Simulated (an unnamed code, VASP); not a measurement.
## Two plane-wave programs on P

INCAR

```
SYSTEM = P
PREC = Accurate ; ENCUT = 600
EDIFF = 1E-6 ; ISMEAR = 0
SIGMA = 0.1 ; LREAL = .FALSE.
LASPH = .TRUE. ; NELM = 100
ALGO = Normal ; ISIF = 3
LWAVE = .FALSE. ; LCHARG = .FALSE.
GGA = PE ; IBRION = 2
NSW = 90 ; EDIFFG = -0.04
```

The input KPOINTS:

```
regular mesh
0
G
  8 8 8
  0 0 0
```

POSCAR

```
P
1.0
   -1.6756086745      1.6756086745      2.5491941581
    1.6756086745     -1.6756086745      2.5491941581
    1.6756086745      1.6756086745     -2.5491941581
P
1
Direct
    0.0000000000      0.0000000000      0.0000000000
```

Input for the unnamed code:

```yaml
crystal:
  lattice:
    - [-1.6756086745, 1.6756086745, 2.5491941581]
    - [1.6756086745, -1.6756086745, 2.5491941581]
    - [1.6756086745, 1.6756086745, -2.5491941581]
  atoms:
    - { symbol: P, position: [0.0, 0.0, 0.0] }
basis:
  ecutwfc: 420
kpoints:
  mp_grid: { grid: [8, 8, 8] }
hamiltonian:
  xc: pbe
scf:
  occupations: { method: gaussian, width: 0.1 }
  lower_state_search: "off"
output:
  forces: true
  stress: true
  eigenvalues: true
relax:
  adjacent_minimum: "off"
  f_tol: 0.04
  max_steps: 70
  cell: { stress_tol: 0.4 }
```

Alike in both runs: task relaxation of cell and atoms; functional PBE; k mesh 8 × 8 × 8; occupations gaussian, width 0.1 eV; no spin polarisation.

```csv
,VASP,unnamed code
version,VASP 6.6.1,unnamed code
potentials or method,"VASP PAW PBE potentials, release 64 (P), cutoff 600 eV","scalar-relativistic, plane waves, PAW"
valence electrons in the cell,5,5
```

The unnamed code gave:

```
gap on the k mesh at the Fermi level, each at its own relaxed structure (eV) : none
relaxed volume (Å³/atom)                                                     : 15.56
relaxed cell length with the largest relative difference (Å)                 : 3.203
```

Task: Which values does VASP return?

Result: gap on the k mesh at the Fermi level, each at its own relaxed structure (eV): none; relaxed volume (Å³/atom): 15.56; relaxed cell length with the largest relative difference (Å): 3.205.

A gap of «none» marks a metal or a gap that the smearing closes.

Noted on VASP's run: the volume moved by over 15 %.
